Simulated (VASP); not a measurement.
# MgO (Fm-3m) in VASP: vibrations by perturbation theory with PBEsol

Aim: the vibrations by perturbation theory of MgO with PBEsol.

Everything below comes from runs of VASP 6.6.1. Logs are shortened: lines on timing, memory, paths and dates and some standing lists are left out, and cuts for length are marked.

### Step 1. The cell of the first run

Symmetry: Fm-3m, No. 225, cubic system. The conventional cell has a = 4.214 Å, b = 4.214 Å, c = 4.214 Å, α = 90.00°, β = 90.00°, γ = 90.00°. Within 2.8 Å of Mg (site symmetry m-3m) lie 6 O at 2.11 Å. Within 2.8 Å of O (site symmetry m-3m) lie 6 Mg at 2.11 Å.

### Step 2. Vibrations by perturbation theory, PBEsol

The input, INCAR:

```
SYSTEM = MgO
  PREC = Accurate
  ENCUT = 600
  EDIFF = 1E-8
  ISMEAR = 0
  SIGMA = 0.01
  LREAL = .FALSE.
  LASPH = .TRUE.
  NELM = 120
  ALGO = Normal
  ISIF = 2
  LWAVE = .FALSE.
  LCHARG = .FALSE.
  GGA = PS
  IBRION = 8
  NSW = 1
  GGA_COMPAT = .FALSE.
```

The input, KPOINTS:

```
Automatic mesh
0
G
  12 12 12
  0 0 0
```

The input, POSCAR:

```
MgO
1.0
    0.0000000000      2.1070526558      2.1070526558
    2.1070526558      0.0000000000      2.1070526558
    2.1070526558      2.1070526558      0.0000000000
Mg O
1 1
Direct
    0.0000000000      0.0000000000      0.0000000000
    0.5000000000      0.5000000000      0.5000000000
```

Potentials or basis: VASP PAW PBE potentials, release 64 (Mg, O).

Started as:

```bash
> cat potpaw_PBE.64/Mg/POTCAR potpaw_PBE.64/O/POTCAR > POTCAR
> mpirun -np 1 vasp_std > vasp.out
```

OUTCAR:

```text
SYSTEM = MgO
   PREC = Accurate
   ENCUT = 600
   EDIFF = 1E-8
   ISMEAR = 0
   LREAL = .FALSE.
   LASPH = .TRUE.
   NELM = 120
   ISIF = 2
   GGA = PS
   IBRION = 8
   NSW = 1

 ion  position               nearest neighbor table
   1  0.000  0.000  0.000-   2 2.11   2 2.11   2 2.11   2 2.11   2 2.11   2 2.11
   2  0.500  0.500  0.500-   1 2.11   1 2.11   1 2.11   1 2.11   1 2.11   1 2.11

  LATTYP: Found a face centered cubic cell.
 ALAT       =     4.2141053116

  Lattice vectors:

 A1 = (   0.0000000000,   2.1070526558,   2.1070526558)
 A2 = (   2.1070526558,   0.0000000000,   2.1070526558)
 A3 = (   2.1070526558,   2.1070526558,   0.0000000000)

Analysis of symmetry for initial positions (statically):
=====================================================================
 Subroutine PRICEL returns:
 Original cell was already a primitive cell.

 Routine SETGRP: Setting up the symmetry group for a
 face centered cubic supercell.

 Subroutine GETGRP returns: Found 48 space group operations
 (whereof 48 operations were pure point group operations)
 out of a pool of 48 trial point group operations.

The static configuration has the point symmetry O_h .

Analysis of symmetry for dynamics (positions and initial velocities):
=====================================================================
 Subroutine PRICEL returns:
 Original cell was already a primitive cell.

 Routine SETGRP: Setting up the symmetry group for a
 face centered cubic supercell.

 Subroutine GETGRP returns: Found 48 space group operations
 (whereof 48 operations were pure point group operations)
 out of a pool of 48 trial point group operations.

The dynamic configuration has the point symmetry O_h .

 Subroutine INISYM returns: Found 48 space group operations
 (whereof 48 operations are pure point group operations),
 and found     1 'primitive' translations

----------------------------------------------------------------------------------------

[... 423 lines left out ...]
  external PRESSURE =      -7.0879467 kB  Pullay stress =       0.0000000 kB

 VOLUME and BASIS-vectors are now :
 -----------------------------------------------------------------------------
  energy-cutoff  :      600.00
  volume of cell :       18.71
      direct lattice vectors                 reciprocal lattice vectors
     0.000000000  2.107052656  2.107052656    -0.237298294  0.237298294  0.237298294
     2.107052656  0.000000000  2.107052656     0.237298294 -0.237298294  0.237298294
     2.107052656  2.107052656  0.000000000     0.237298294  0.237298294 -0.237298294

 POSITION                                       TOTAL-FORCE (eV/Angst)
 -----------------------------------------------------------------------------------
      0.00000      0.00000      0.00000         0.000000      0.000000      0.000000
      2.10705      2.10705      2.10705         0.000000      0.000000      0.000000
 -----------------------------------------------------------------------------------
    total drift:                               -0.000000     -0.000000      0.000000

  FREE ENERGIE OF THE ION-ELECTRON SYSTEM (eV)
  ---------------------------------------------------
  free  energy   TOTEN  =       -12.5154210964 eV

  energy  without entropy=      -12.5154210964  energy(sigma->0) =      -12.51542110

[... ionic steps 2 to 3 ...]

--------------------------------------- Ionic step        4  -------------------------------------------

------------------------ aborting loop because EDIFF is reached ----------------------------------------

[... ionic steps 5 to 6 ...]

--------------------------------------- Ionic step        7  -------------------------------------------

 Free energy of the ion-electron system (eV)
  ---------------------------------------------------
  ---------------------------------------------------
  free energy    TOTEN  =        -0.35791547 eV

  energy without entropy =       -0.35791547

------------------------ aborting loop because EDIFF is reached ----------------------------------------

 INTERNAL STRAIN TENSOR  FOR ION    2  DIRECTION 1   (eV/Angst):
 -----------------------------------------------------------------------------
    -0.00432  0.00000 -0.00000
    -0.00000  0.00699  0.00000
     0.00000  0.00000  0.00699

 INTERNAL STRAIN TENSOR FOR ION    2 for displacements in x,y,z  (eV/Angst):
          X           Y           Z          XY          YZ          ZX
  --------------------------------------------------------------------------------
  x     0.00000     0.00000     0.00000     0.00000     0.00000     0.00000
  y     0.00000     0.00000     0.00000     0.00000     0.00000     0.00000
  z     0.00000     0.00000     0.00000     0.00000     0.00000     0.00000

 SECOND DERIVATIVES (NOT SYMMETRIZED)
 ------------------------------------
               1X          1Y          1Z          2X          2Y          2Z
  1X    -5.386206    0.000000    0.000000    5.386206    0.000000    0.000000
  1Y     0.000000   -5.386206    0.000000    0.000000    5.386206    0.000000
  1Z     0.000000    0.000000   -5.386206    0.000000    0.000000    5.386206
  2X     5.409946    0.000000    0.000000   -5.409946    0.000000    0.000000
  2Y     0.000000    5.409946    0.000000    0.000000   -5.409946    0.000000
  2Z     0.000000    0.000000    5.409946    0.000000    0.000000   -5.409946

 Eigenvectors and eigenvalues of the dynamical matrix
 ----------------------------------------------------

   1 f  =   11.696085 THz    73.488667 2PiTHz  390.139390 cm-1    48.371098 meV
             X         Y         Z           dx          dy          dz
      0.000000  0.000000  0.000000    -0.629223    0.000000    0.000000
      2.107053  2.107053  2.107053     0.777225    0.000000    0.000000
[... 21 lines left out ...]
   6 f/i=    0.012578 THz     0.079028 2PiTHz    0.419545 cm-1     0.052017 meV
             X         Y         Z           dx          dy          dz
      0.000000  0.000000  0.000000     0.000000    0.000000    0.777225
      2.107053  2.107053  2.107053     0.000000    0.000000    0.629223

--------------------------------------------------------------------------------------------------------

 ELASTIC MODULI CONTR FROM IONIC RELAXATION (kBar)
 Direction    XX          YY          ZZ          XY          YZ          ZX
 --------------------------------------------------------------------------------
 XX           0.0000      0.0000      0.0000      0.0000      0.0000      0.0000
 YY           0.0000      0.0000      0.0000      0.0000      0.0000      0.0000
 ZZ           0.0000      0.0000      0.0000      0.0000      0.0000      0.0000
 XY           0.0000      0.0000      0.0000      0.0000      0.0000      0.0000
 YZ           0.0000      0.0000      0.0000      0.0000      0.0000      0.0000
 ZX           0.0000      0.0000      0.0000      0.0000      0.0000      0.0000
 --------------------------------------------------------------------------------
```

It took 53 s on 1 thread of Intel Xeon 8481C, shared host; peak memory 0.22 GiB.

What came out:

```yaml
Highest_phonon_frequency_at_Γ_LO-TO_splitting_left_out: 390 cm⁻¹
```

Phonon frequencies in cm⁻¹ (negative: imaginary):
```
              q point        frequencies
(0.000, 0.000, 0.000)  0 0 0 390 390 390
```

Caveat: the PAW data sets were made with another functional, which shifts forces and pressure a little.
